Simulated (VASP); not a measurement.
A run of VASP 6.6.1 is set up as follows.

The input INCAR:

```
PREC = Accurate
ENCUT = 520
EDIFF = 1E-7
ISMEAR = 0
SIGMA = 0.05
LREAL = F
LASPH = T
NELM = 100
ALGO = Normal
ISIF = 2
LWAVE = F
LCHARG = T
GGA = PS
LELF = T
LVHAR = T
NBANDS = 35
```

The input KPOINTS:

```
Automatic mesh
0
Gamma
  12 12 2
```

The input POSCAR:

```
WS2
1.0
    3.1429298544      0.0000000000      0.0000000000
   -1.5714649272      2.7218570963      0.0000000000
    0.0000000000      0.0000000000     21.7286455485
W S
2 4
Direct
    0.3333333333      0.6666666667      0.6345659624
    0.6666666667      0.3333333333      0.3654340376
    0.3333333333      0.6666666667      0.2989660749
    0.6666666667      0.3333333333      0.5680485953
    0.3333333333      0.6666666667      0.4319514047
    0.6666666667      0.3333333333      0.7010339251
```

Potentials or basis: VASP PAW PBE potentials, release 64 (W_sv, S).

Launch:

```sh
$ cat potpaw_PBE.64/W_sv/POTCAR potpaw_PBE.64/S/POTCAR > POTCAR
$ mpirun -np 1 vasp_std > vasp.out
```

Q: What does it give for the band gap on the k mesh?

A: 0.46 eV (least direct gap 1.55 eV).

Q: What does it give for the largest force?

A: 2.986 eV/Å.

Forces in eV/Å, atoms in the order of the input:
```
W    0.000  0.000  0.020
W    0.000  0.000 -0.020
S    0.000  0.000 -2.986
S    0.000  0.000 -2.891
S    0.000  0.000  2.891
S    0.000  0.000  2.986
```

Caveat: there is no dipole correction, which matters where the two faces differ; the PAW data sets were made with another functional, which shifts forces and pressure a little; spin-orbit coupling is left out, which moves the levels of the heavy elements.

The PBEsol single point behind this (6 atoms in its input) took 4.3 min (wall time) on one MPI rank of AMD EPYC 9R14 (Zen 4). The host was shared, so the time is rough.
